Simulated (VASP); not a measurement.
A run of VASP 6.6.1:

File INCAR:

```
  PREC = Accurate
  ENCUT = 520
  EDIFF = 1E-6
  ISMEAR = 0
  SIGMA = 0.05
  LREAL = False
  LASPH = True
  NELM = 100
  ALGO = Normal
  ISIF = 2
  LWAVE = False
  LCHARG = False
  NBANDS = 56
```

Contents of KPOINTS:

```
Automatic mesh
0
Gamma
  6 6 6
```

The input POSCAR:

```
KTl2MoF6
1.0
    0.0000000000      4.4885000000      4.4885000000
    4.4885000000      0.0000000000      4.4885000000
    4.4885000000      4.4885000000      0.0000000000
K Tl Mo F
1 2 1 6
Direct
    0.5000000000      0.5000000000      0.5000000000
    0.2500000000      0.2500000000      0.2500000000
    0.7500000000      0.7500000000      0.7500000000
    0.0000000000      0.0000000000      0.0000000000
    0.7730000000      0.2270000000      0.2270000000
    0.2270000000      0.7730000000      0.2270000000
    0.2270000000      0.7730000000      0.7730000000
    0.7730000000      0.2270000000      0.7730000000
    0.2270000000      0.2270000000      0.7730000000
    0.7730000000      0.7730000000      0.2270000000
```

Potentials or basis: VASP PAW LDA potentials, release 64 (K_sv, Tl_d, Mo_sv, F).

The run is started by

```bash
$ cat potpaw_LDA.64/K_sv/POTCAR potpaw_LDA.64/Tl_d/POTCAR potpaw_LDA.64/Mo_sv/POTCAR potpaw_LDA.64/F/POTCAR > POTCAR
$ mpirun -np 1 vasp_std > vasp.out
```

Hardware: 1 thread of Intel(R) Xeon(R) Platinum 8259CL CPU @ 2.50GHz (Skylake/Cascade Lake), on a shared host.

**Question.** Estimate the wall time of this run.

**Answer.** Run time: 4.3 min on 1 thread of Intel(R) Xeon(R) Platinum 8259CL CPU @ 2.50GHz (Skylake/Cascade Lake), with other jobs on the host, peak memory 0.35 GiB. Counts: scf iterations 20, k points 16.
